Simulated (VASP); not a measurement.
**ZrNbTe2Se2: single point with PBE+D3(BJ)**

The system is ZrNbTe2Se2, a slab with vacuum.

```xyz
6
Lattice="3.6744 0.0000 0.0000 -1.8372 3.1821 0.0000 0.0000 0.0000 24.4404" Properties=species:S:1:pos:R:3 pbc="T T T"
Zr    0.0000    0.0000    6.0938
Se    0.0000    2.1214    7.6876
Se    1.8372    1.0607    4.5000
Nb   -0.6124    0.3536   13.0540
Te   -0.6124    2.4750   14.9304
Te    1.2248    1.4143   11.1776
```

This cell differs from its parent crystal: layers slid over each other.

* Program: VASP 6.6.1
* Task: single point
* Functional: PBE
* Dispersion: D3(BJ)
* Potentials or basis: VASP PAW PBE potentials, release 64 (Zr_sv, Se, Nb_sv, Te)
* Cutoff: 400 eV
* k mesh: 9 × 9 × 1
* Occupations: gaussian, width 0.1 eV
* Spin: no spin polarisation
* Dipole correction: yes
* Further INCAR settings: ALGO = Normal; EDIFF = 1e-06; NBANDS = 34; NELMDL = -8

```json
{
 "Largest force": "0.539 eV/Å",
 "Band gap on the k mesh": "zero (an odd number of electrons rules out a gap without spin polarisation)",
 "Dispersion energy per atom": "-0.384 eV"
}
```

Forces in eV/Å, atoms in the order of the input:
```
Zr   0.000  0.000 -0.003
Se  -0.034  0.020  0.538
Se  -0.006  0.003 -0.407
Nb   0.017 -0.010 -0.070
Te  -0.004  0.002 -0.362
Te   0.028 -0.016  0.304
```

Levels at points of the mesh, in eV from the Fermi level:
| k point | band 20 | band 21 | band 22 | band 23 | band 24 | band 25 | band 26 | band 27 | band 28 | band 29 |
| --- | --- | --- | --- | --- | --- | --- | --- | --- | --- | --- |
| (0.00, 0.00, 0.00) | -1.35 | -0.19 | -0.18 | -0.10 | 0.15 | 0.15 | 0.90 | 0.91 | 1.14 | 1.15 |

It used 490 s of CPU time on 1 thread of Intel Xeon 8481C, with other jobs on the host.

Caveat: the cell differs from its parent crystal (layers slid over each other); spin-orbit coupling is left out, which moves the levels of the heavy elements; an odd number of electrons without spin polarisation forces a metal; a magnetic or distorted state may lie lower.
